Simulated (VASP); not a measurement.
# In2SbN3 (Immm) in VASP: further runs

Runs on In2SbN3. Level: PBE. Tasks: single point.

Everything below comes from runs of VASP 6.6.1. Logs are shortened: lines on timing, memory, paths and dates and some standing lists are left out, and cuts for length are marked.

### 1 The cell of the first run

It takes space group Immm (No. 71, orthorhombic). Conventional cell: a = 3.443 Å, b = 4.808 Å, c = 10.147 Å, α = 90.00°, β = 90.00°, γ = 90.00°. Within 3.1 Å of In (site symmetry mm2) lie 6 N at 2.37 to 2.43 Å. Within 3.2 Å of Sb (site symmetry mmm) lie 6 N at 2.40 to 2.44 Å. Within 3.2 Å of N (site symmetry mmm) lie 2 Sb at 2.40 Å and 4 In at 2.43 Å. N (site symmetry mm2) has 4 In at 2.37 to 2.40 Å and 2 Sb at 2.44 Å within 3.1 Å.

The cell was generated, and may not be a known phase.

### 2 Single point, PBE

The input, INCAR:

```
SYSTEM = In2SbN3
PREC     = Accurate       ! precision mode
ENCUT    = 600            ! plane-wave cutoff, eV
EDIFF    = 1E-6           ! SCF threshold, eV
ISMEAR   = 0              ! smearing method
SIGMA    = 0.15           ! smearing width, eV
LREAL    = .False.        ! projectors in reciprocal space
LASPH    = .True.         ! aspherical terms in the spheres
NELM     = 120            ! most SCF steps
ALGO     = Normal         ! electronic algorithm
ISIF     = 2              ! what is computed and relaxed
LWAVE    = .False.        ! write WAVECAR
LCHARG   = .False.        ! write CHGCAR
GGA      = PE             ! functional
NBANDS   = 32             ! bands
GGA_COMPAT= .False.
```

The input, KPOINTS:

```
Automatic mesh
0
Gamma
  4 4 4
  0 0 0
```

The input, POSCAR:

```
In2SbN3
1.0
   -1.7215640708      2.4040990083      5.0735070385
    1.7215640708     -2.4040990083      5.0735070385
    1.7215640708      2.4040990083     -5.0735070385
In Sb N
2 1 3
Direct
    0.1683680663      0.6683680663      0.5000000000
    0.8316319337      0.3316319337      0.5000000000
    0.5000000000      0.0000000000      0.5000000000
    0.0000000000      0.0000000000      0.0000000000
    0.6708924863      0.6708924863      0.0000000000
    0.3291075137      0.3291075137      0.0000000000
```

Potentials or basis: VASP PAW PBE potentials, release 64 (In_d, Sb, N).

Command:

```console
$ cat potpaw_PBE.64/In_d/POTCAR potpaw_PBE.64/Sb/POTCAR potpaw_PBE.64/N/POTCAR > POTCAR
$ mpirun -np 1 vasp_std > vasp.out
```

OUTCAR:

```text
SYSTEM = In2SbN3
   PREC = Accurate
   ENCUT = 600
   EDIFF = 1E-6
   ISMEAR = 0
   LREAL = .False.
   LASPH = .True.
   NELM = 120
   ISIF = 2
   GGA = PE

 ion  position               nearest neighbor table
   1  0.168  0.668  0.500-   6 2.37   6 2.37   5 2.40   5 2.40   4 2.43   4 2.43   3 3.37   2 3.39
                             2 3.39   2 3.39   2 3.39   3 3.41   3 3.41   3 3.41   3 3.41   2 3.42
   2  0.832  0.332  0.500-   5 2.37   5 2.37   6 2.40   6 2.40   4 2.43   4 2.43   3 3.37   1 3.39
                             1 3.39   1 3.39   1 3.39   3 3.41   3 3.41   3 3.41   3 3.41   1 3.42
   3  0.500  0.000  0.500-   4 2.40   4 2.40   6 2.44   5 2.44   6 2.44   5 2.44   2 3.37   1 3.37
                             2 3.41   1 3.41   1 3.41   2 3.41   1 3.41   2 3.41   1 3.41   2 3.41
   4  0.000  0.000  0.000-   3 2.40   3 2.40   1 2.43   1 2.43   2 2.43   2 2.43
   5  0.671  0.671  0.000-   2 2.37   2 2.37   1 2.40   1 2.40   3 2.44   3 2.44
   6  0.329  0.329  0.000-   1 2.37   1 2.37   2 2.40   2 2.40   3 2.44   3 2.44

  LATTYP: Found a body centered orthorhombic cell.
 ALAT       =     3.4431281416
 B/A-ratio  =     1.3964621178
 C/A-ratio  =     2.9470335287

  Lattice vectors:

 A1 = (  -1.7215640708,   2.4040990083,   5.0735070385)
 A2 = (   1.7215640708,  -2.4040990083,   5.0735070385)
 A3 = (   1.7215640708,   2.4040990083,  -5.0735070385)

Analysis of symmetry for initial positions (statically):
=====================================================================
 Subroutine PRICEL returns:
 Original cell was already a primitive cell.

 Routine SETGRP: Setting up the symmetry group for a
 body centered orthorhombic supercell.

 Subroutine GETGRP returns: Found  8 space group operations
 (whereof  8 operations were pure point group operations)
 out of a pool of  8 trial point group operations.

The static configuration has the point symmetry D_2h.

Analysis of symmetry for dynamics (positions and initial velocities):
=====================================================================
 Subroutine PRICEL returns:
 Original cell was already a primitive cell.

 Routine SETGRP: Setting up the symmetry group for a
 body centered orthorhombic supercell.

 Subroutine GETGRP returns: Found  8 space group operations
 (whereof  8 operations were pure point group operations)
 out of a pool of  8 trial point group operations.

The dynamic configuration has the point symmetry D_2h.

 Subroutine INISYM returns: Found  8 space group operations
 (whereof  8 operations are pure point group operations),
[... 100 lines left out ...]
   NSW    =      0    number of steps for IOM
   IBRION =     -1    ionic relax: 0-MD 1-quasi-New 2-CG
   NFREE  =      0    steps in history (QN), initial steepest desc. (CG)
   ISIF   =      2    stress and relaxation
   ISYM   =      2    0-nonsym 1-usesym 2-fastsym
   POTIM  = 0.5000    time-step for ionic-motion
   TEBEG  =    0.0;   TEEND  =   0.0 temperature during run
   PSTRESS=    0.0 pullay stress
   NELECT =      46.0000    total number of electrons
   NUPDOWN=      -1.0000    fix difference up-down
   EMIN   =  10.00;   EMAX   =-10.00  energy-range for DOS
   EFERMI =   0.00;   METHOD = LEGACY
   ISMEAR =     0;   SIGMA  =   0.15  broadening in eV -4-tet -1-fermi 0-gaus
   EFERMI_NEDOS =   21; number of points for ismear=-14 and -15
   IALGO  =     38    algorithm
   IMIX   =      4    mixing-type and parameters
     AMIX     =   0.40;   BMIX     =  1.00
     AMIX_MAG =   1.60;   BMIX_MAG =  1.00
  volume/ion in A,a.u.               =      14.00        94.47
  Fermi-wavevector in a.u.,A,eV,Ry     =   1.339408  2.531114 24.409034  1.794013
  Thomas-Fermi vector in A             =   2.467802
   LORBIT       =      0    0 simple, 1 ext, 2 COOP (PROOUT), +10 PAW based schemes
   GGA     = PE    functional components
   LHFCALC =     F    Hartree Fock is set to
   AEXX    =    0.0000 exact exchange contribution
   IVDW    =     0    specifies the selected vdW correction
   LEPSILON=     F    determine dielectric tensor
   LRPA    =     F    only Hartree local field effects (RPA)
 non-spin polarized calculation
 Gauss-broadening in eV      SIGMA  =   0.15
  energy-cutoff  :      600.00
  volume of cell :       83.99
 maximum number of plane-waves:      2816
 NGX is ok and might be reduce to    48
   NGX = 23   NGY = 23   NGZ = 23

 number of electron      45.9999998 magnetization

 Free energy of the ion-electron system (eV)
  ---------------------------------------------------
  ext. energy  EPLUGINS =         0.00000000
  ---------------------------------------------------
  free energy    TOTEN  =       -31.09014986 eV

  energy without entropy =      -31.06895519  energy(sigma->0) =      -31.07955253

 E-fermi :  10.0248     XC(G=0): -11.5491

 val. band max:        9.9803524841   @ k =   0.2500   0.2500   0.2500
 cond. band min:      10.0663656183   @ k =   0.5000  -0.2500   0.2500
 fundamental gap:      0.0860131342
 Fermi energy:        10.0247663915

 k-point     1 :       0.0000    0.0000    0.0000
  band No.  band energies     occupation
      1      -6.9157      2.00000
      2      -6.2639      2.00000
      3      -5.5643      2.00000
      4      -5.1733      2.00000
      5      -5.1550      2.00000
      6      -5.1181      2.00000
[... 619 lines left out ...]
     31      15.7578      0.00000
     32      16.9146      0.00000

------------------------ aborting loop because EDIFF is reached ----------------------------------------

  FORCE on cell =-STRESS in cart. coord.  units (eV):
  Direction    XX          YY          ZZ          XY          YZ          ZX
  --------------------------------------------------------------------------------------
  -------------------------------------------------------------------------------------
  Total       -0.3633992     -0.1460728     -0.3104854      0.0000000      0.0000000      0.0000000
  in kB       -6.9318760     -2.7863537     -5.9225403      0.0000000      0.0000000      0.0000000
  external PRESSURE =      -5.2135900 kB  Pullay stress =       0.0000000 kB

 VOLUME and BASIS-vectors are now :
 -----------------------------------------------------------------------------
  energy-cutoff  :      600.00
  volume of cell :       83.99
      direct lattice vectors                 reciprocal lattice vectors
    -1.721564071  2.404099008  5.073507038     0.000000000  0.207978123  0.098551159
     1.721564071 -2.404099008  5.073507038     0.290433571  0.000000000  0.098551159
     1.721564071  2.404099008 -5.073507038     0.290433571  0.207978123  0.000000000

 POSITION                                       TOTAL-FORCE (eV/Angst)
 -----------------------------------------------------------------------------------
      1.72156      0.00000      1.70843        -0.000000     -0.000000     -0.005477
      0.00000      2.40410      3.36507        -0.000000      0.000000      0.005477
      0.00000      2.40410      0.00000        -0.000000     -0.000000      0.000000
      0.00000      0.00000      0.00000        -0.000000     -0.000000     -0.000000
      0.00000      0.00000      6.80756        -0.000000      0.000000     -0.028601
      0.00000      0.00000      3.33946         0.000000     -0.000000      0.028601
 -----------------------------------------------------------------------------------
    total drift:                                0.000000      0.000000      0.000000

  FREE ENERGIE OF THE ION-ELECTRON SYSTEM (eV)
  ---------------------------------------------------
  free  energy   TOTEN  =       -31.0901498589 eV

  energy  without entropy=      -31.0689551932  energy(sigma->0) =      -31.07955253
```

OSZICAR:

```text
N       E                     dE             d eps       ncg     rms          rms(c)
DAV:   1     0.480733293252E+03    0.48073E+03   -0.22722E+04  1160   0.200E+03
DAV:   2     0.386501613602E+02   -0.44208E+03   -0.41807E+03  1208   0.501E+02
DAV:   3    -0.321720897657E+02   -0.70822E+02   -0.67168E+02  1464   0.180E+02
DAV:   4    -0.365253900709E+02   -0.43533E+01   -0.43029E+01  1352   0.460E+01
DAV:   5    -0.367220941103E+02   -0.19670E+00   -0.19662E+00  1544   0.976E+00    0.149E+01
DAV:   6    -0.311606238503E+02    0.55615E+01   -0.21083E+01  1832   0.467E+01    0.979E+00
DAV:   7    -0.311380432956E+02    0.22581E-01   -0.29096E+00  1392   0.127E+01    0.333E+00
DAV:   8    -0.311053884823E+02    0.32655E-01   -0.27654E-01  1816   0.364E+00    0.153E+00
DAV:   9    -0.310936186400E+02    0.11770E-01   -0.44142E-02  1848   0.217E+00    0.647E-01
DAV:  10    -0.310901345463E+02    0.34841E-02   -0.12483E-02  1816   0.976E-01    0.244E-01
DAV:  11    -0.310901852975E+02   -0.50751E-04   -0.55898E-03  1728   0.668E-01    0.125E-01
DAV:  12    -0.310901371804E+02    0.48117E-04   -0.66150E-04  1760   0.229E-01    0.639E-02
DAV:  13    -0.310901531116E+02   -0.15931E-04   -0.77843E-05  1360   0.692E-02    0.197E-02
DAV:  14    -0.310901490505E+02    0.40611E-05   -0.22631E-05  1792   0.420E-02    0.117E-02
DAV:  15    -0.310901498589E+02   -0.80837E-06   -0.23774E-06  1160   0.157E-02
   1 F= -.31090150E+02 E0= -.31079553E+02  d E =-.211947E-01
```

It took 95 s on 1 thread of Intel Xeon 8481C, shared host; peak memory 0.35 GiB.

What came out:

* Free energy: -31.0901 eV
* Pressure: -0.5 GPa
* Largest force: 0.029 eV/Å
* Band gap on the k mesh: zero (bands 23 and 24 overlap by 0.91 eV)

Forces on the atoms (eV/Å):
```
In   0.000  0.000 -0.005
In   0.000  0.000  0.005
Sb   0.000  0.000  0.000
N    0.000  0.000  0.000
N    0.000  0.000 -0.029
N    0.000  0.000  0.029
```

Stress tensor (GPa, compression positive):
```
-0.69  0.00  0.00
 0.00 -0.28  0.00
 0.00  0.00 -0.59
```

Caveat: the k points lie up to 0.48 Å⁻¹ apart, too coarse for converged energies and pressures of a metal; spin-orbit coupling is left out, which moves the levels of the heavy elements.

### 3 Single point, PBE

This run uses another cell than the first one, of 14.36 Å³/atom.

The input, INCAR:

```
SYSTEM = In2SbN3
ALGO = Normal ; EDIFF = 1E-6
ENCUT = 600 ; GGA = PE
GGA_COMPAT = .False. ; ISIF = 2
ISMEAR = 0 ; LASPH = .True.
LCHARG = .False. ; LREAL = .False.
LWAVE = .False. ; NBANDS = 32
NELM = 120 ; PREC = Accurate
SIGMA = 0.15
```

The input, KPOINTS:

```
k-points
0
Gamma
  4 4 4
  0 0 0
```

The input, POSCAR:

```
In2SbN3
1.0
   -1.6091565551      2.0348240581      6.5761239603
    1.6091565551     -2.0348240581      6.5761239603
    1.6091565551      2.0348240581     -6.5761239603
In Sb N
2 1 3
Direct
    0.6628735718      0.6628735718      0.0000000000
    0.3371264282      0.3371264282      0.0000000000
    0.0000000000      0.0000000000      0.0000000000
    0.5000000000      0.0000000000      0.5000000000
    0.8324408999      0.8324408999      0.0000000000
    0.1675591001      0.1675591001      0.0000000000
```

Potentials or basis: VASP PAW PBE potentials, release 64 (In_d, Sb, N).

Command:

```console
$ cat potpaw_PBE.64/In_d/POTCAR potpaw_PBE.64/Sb/POTCAR potpaw_PBE.64/N/POTCAR > POTCAR
$ mpirun -np 1 vasp_std > vasp.out
```

OUTCAR:

```text
SYSTEM = In2SbN3
   EDIFF = 1E-6
   ENCUT = 600
   GGA = PE
   ISIF = 2
   ISMEAR = 0
   LASPH = .True.
   LREAL = .False.
   NELM = 120
   PREC = Accurate

 ion  position               nearest neighbor table
   1  0.663  0.663  0.000-   5 2.23   6 2.59   6 2.59   6 2.59   6 2.59   4 2.68   4 2.68   3 3.36
                             3 3.36   3 3.36   3 3.36   2 3.46   2 3.46   2 3.46   2 3.46
   2  0.337  0.337  0.000-   6 2.23   5 2.59   5 2.59   5 2.59   5 2.59   4 2.68   4 2.68   3 3.36
                             3 3.36   3 3.36   3 3.36   1 3.46   1 3.46   1 3.46   1 3.46
   3  0.000  0.000  0.000-   4 2.03   4 2.03   6 2.20   5 2.20   1 3.36   1 3.36   1 3.36   1 3.36
                             2 3.36   2 3.36   2 3.36   2 3.36
   4  0.500  0.000  0.500-   3 2.03   3 2.03   1 2.68   1 2.68   2 2.68   2 2.68
   5  0.832  0.832  0.000-   3 2.20   1 2.23   2 2.59   2 2.59   2 2.59   2 2.59
   6  0.168  0.168  0.000-   3 2.20   2 2.23   1 2.59   1 2.59   1 2.59   1 2.59

  LATTYP: Found a body centered orthorhombic cell.
 ALAT       =     3.2183131102
 B/A-ratio  =     1.2645283342
 C/A-ratio  =     4.0866899740

  Lattice vectors:

 A1 = (  -1.6091565551,   2.0348240581,   6.5761239603)
 A2 = (   1.6091565551,  -2.0348240581,   6.5761239603)
[... 181 lines left out ...]
 fundamental gap:      0.0531633791
 Fermi energy:         8.7269547179

 k-point     1 :       0.0000    0.0000    0.0000
  band No.  band energies     occupation
      1      -7.7383      2.00000
      2      -6.7005      2.00000
      3      -5.9676      2.00000
      4      -5.9623      2.00000
      5      -5.7631      2.00000
      6      -5.7298      2.00000
[... 619 lines left out ...]
     31      16.0681      0.00000
     32      17.4883      0.00000

------------------------ aborting loop because EDIFF is reached ----------------------------------------

  FORCE on cell =-STRESS in cart. coord.  units (eV):
  Direction    XX          YY          ZZ          XY          YZ          ZX
  --------------------------------------------------------------------------------------
  -------------------------------------------------------------------------------------
  Total       -0.3825604      0.1081582     -0.1407331      0.0000000      0.0000000      0.0000000
  in kB       -7.1163201      2.0119387     -2.6178910      0.0000000      0.0000000      0.0000000
  external PRESSURE =      -2.5740908 kB  Pullay stress =       0.0000000 kB

 VOLUME and BASIS-vectors are now :
 -----------------------------------------------------------------------------
  energy-cutoff  :      600.00
  volume of cell :       86.13
      direct lattice vectors                 reciprocal lattice vectors
    -1.609156555  2.034824058  6.576123960     0.000000000  0.245721490  0.076032630
     1.609156555 -2.034824058  6.576123960     0.310721787  0.000000000  0.076032630
     1.609156555  2.034824058 -6.576123960     0.310721787  0.245721490  0.000000000

 POSITION                                       TOTAL-FORCE (eV/Angst)
 -----------------------------------------------------------------------------------
      0.00000      0.00000      8.71828         0.000000     -0.000000     -0.029770
      0.00000      0.00000      4.43397        -0.000000     -0.000000      0.029770
      0.00000      0.00000      0.00000        -0.000000      0.000000     -0.000000
      0.00000      2.03482      0.00000        -0.000000      0.000000      0.000000
      0.00000      0.00000     10.94847        -0.000000     -0.000000      0.024409
      0.00000      0.00000      2.20378         0.000000      0.000000     -0.024409
 -----------------------------------------------------------------------------------
    total drift:                               -0.000000     -0.000000      0.000000

  FREE ENERGIE OF THE ION-ELECTRON SYSTEM (eV)
  ---------------------------------------------------
  free  energy   TOTEN  =       -29.2964246172 eV

  energy  without entropy=      -29.2808229312  energy(sigma->0) =      -29.28862377
```

OSZICAR:

```text
N       E                     dE             d eps       ncg     rms          rms(c)
DAV:   1     0.499620240781E+03    0.49962E+03   -0.22864E+04  1160   0.198E+03
DAV:   2     0.410844622671E+02   -0.45854E+03   -0.43257E+03  1208   0.499E+02
DAV:   3    -0.311587930407E+02   -0.72243E+02   -0.68532E+02  1504   0.182E+02
DAV:   4    -0.351790461936E+02   -0.40203E+01   -0.39852E+01  1352   0.446E+01
DAV:   5    -0.353481446402E+02   -0.16910E+00   -0.16899E+00  1552   0.943E+00    0.154E+01
DAV:   6    -0.293691604163E+02    0.59790E+01   -0.24160E+01  1816   0.476E+01    0.101E+01
DAV:   7    -0.293555467562E+02    0.13614E-01   -0.30795E+00  1320   0.128E+01    0.352E+00
DAV:   8    -0.293156885211E+02    0.39858E-01   -0.33085E-01  1696   0.388E+00    0.187E+00
DAV:   9    -0.293031352027E+02    0.12553E-01   -0.63892E-02  1760   0.225E+00    0.910E-01
DAV:  10    -0.292962742954E+02    0.68609E-02   -0.22818E-02  1664   0.128E+00    0.265E-01
DAV:  11    -0.292963570107E+02   -0.82715E-04   -0.67746E-03  1528   0.686E-01    0.132E-01
DAV:  12    -0.292963953671E+02   -0.38356E-04   -0.45234E-04  1456   0.133E-01    0.117E-01
DAV:  13    -0.292964341649E+02   -0.38798E-04   -0.14460E-04  1400   0.799E-02    0.320E-02
DAV:  14    -0.292964276701E+02    0.64948E-05   -0.22369E-05  1824   0.667E-02    0.161E-02
DAV:  15    -0.292964264329E+02    0.12372E-05   -0.31654E-06  1280   0.117E-02    0.134E-02
DAV:  16    -0.292964251486E+02    0.12843E-05   -0.11481E-06   928   0.873E-03    0.541E-03
DAV:  17    -0.292964246172E+02    0.53137E-06   -0.87003E-07   840   0.632E-03
   1 F= -.29296425E+02 E0= -.29288624E+02  d E =-.156017E-01
```

stdout:

```text
POSCAR found type information on POSCAR InSbN
 POSCAR found :  3 types and       6 ions
 scaLAPACK will be used
 LDA part: xc-table for (Slater+PW92), standard interpolation
 POSCAR, INCAR and KPOINTS ok, starting setup
 FFT: planning ... GRIDC
 FFT: planning ... GRID_SOFT
 FFT: planning ... GRID
 WAVECAR not read
 entering main loop
```

Wall time 4.9 min (1 thread of Intel Xeon 8481C, shared host); peak memory 0.44 GiB.

Results:

```
Free energy            : -29.2964 eV
Pressure               : -0.3 GPa
Largest force          : 0.030 eV/Å
Band gap on the k mesh : zero (bands 23 and 24 overlap by 2.24 eV)
```

Forces in eV/Å, atoms in the order of the input:
```
In   0.000  0.000 -0.030
In   0.000  0.000  0.030
Sb   0.000  0.000  0.000
N    0.000  0.000  0.000
N    0.000  0.000  0.024
N    0.000  0.000 -0.024
```

Caveat: the k points lie up to 0.50 Å⁻¹ apart, too coarse for converged energies and pressures of a metal; spin-orbit coupling is left out, which moves the levels of the heavy elements.

The gap in the log of VASP goes by the Fermi energy; the results here count the filled bands.